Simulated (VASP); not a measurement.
Write the native input for VASP 6.6.1 that does the following.

```
Task                   : single point
Functional             : PBEsol
Potentials or basis    : VASP PAW PBE potentials, release 64 (Ti_sv, Al)
Cutoff                 : 520 eV
k mesh                 : 12 × 12 × 2
Occupations            : gaussian, width 0.15 eV
Spin                   : no spin polarisation
Dipole correction      : no
Further INCAR settings : ALGO = Fast; EDIFF = 1e-06; NBANDS = 49
```

The structure of Ti3Al lies in POSCAR:

```
Ti3Al
1.0
    2.8954624376      0.0010515853      0.0000019373
   -1.4468205192      2.5063653819     -0.0000039350
    0.0000122288     -0.0000216210     18.2801943370
Ti Al
6 2
Direct
    0.6673955087      0.3333215051      0.4999982470
    0.6671557644      0.3337853256      0.0000001851
    0.3329352980      0.6664592673      0.3755506358
    0.3329424652      0.6664868499      0.8755480440
    0.3330735260      0.6666739757      0.1244557869
    0.3330807686      0.6666028805      0.6244481835
    0.6666127029      0.3332163078      0.2500011133
    0.6668039663      0.3334538880      0.7499978043
```

The input as run:

INCAR

```
SYSTEM = Ti3Al
ALGO     = Fast           ! electronic algorithm
EDIFF    = 1E-6           ! SCF threshold, eV
ENCUT    = 520            ! plane-wave cutoff, eV
GGA      = PS             ! functional
ISIF     = 2              ! what is computed and relaxed
ISMEAR   = 0              ! smearing method
LASPH    = .True.         ! aspherical terms in the spheres
LCHARG   = .False.        ! write CHGCAR
LREAL    = .False.        ! projectors in reciprocal space
LWAVE    = .False.        ! write WAVECAR
NBANDS   = 49             ! bands
NELM     = 100            ! most SCF steps
PREC     = Accurate       ! precision mode
SIGMA    = 0.15           ! smearing width, eV
```

KPOINTS

```
k-points
0
Gamma
  12 12 2
  0 0 0
```

Potentials or basis: VASP PAW PBE potentials, release 64 (Ti_sv, Al).

Launch:

```console
$ cat potpaw_PBE.64/Ti_sv/POTCAR potpaw_PBE.64/Al/POTCAR > POTCAR
$ mpirun -np 1 vasp_std > vasp.out
```

Results of the run:

| Quantity | Value |
| --- | --- |
| Pressure | -0.2 GPa |
| Largest force | 0.013 eV/Å |
| Band gap on the k mesh | zero (bands 39 and 40 overlap by 1.54 eV) |

Caveat: the PAW data sets were made with another functional, which shifts forces and pressure a little.

Wall time 32 min on 1 thread of Intel(R) Xeon(R) 6975P-C (Granite Rapids), with other jobs on the host, peak memory 0.78 GiB.
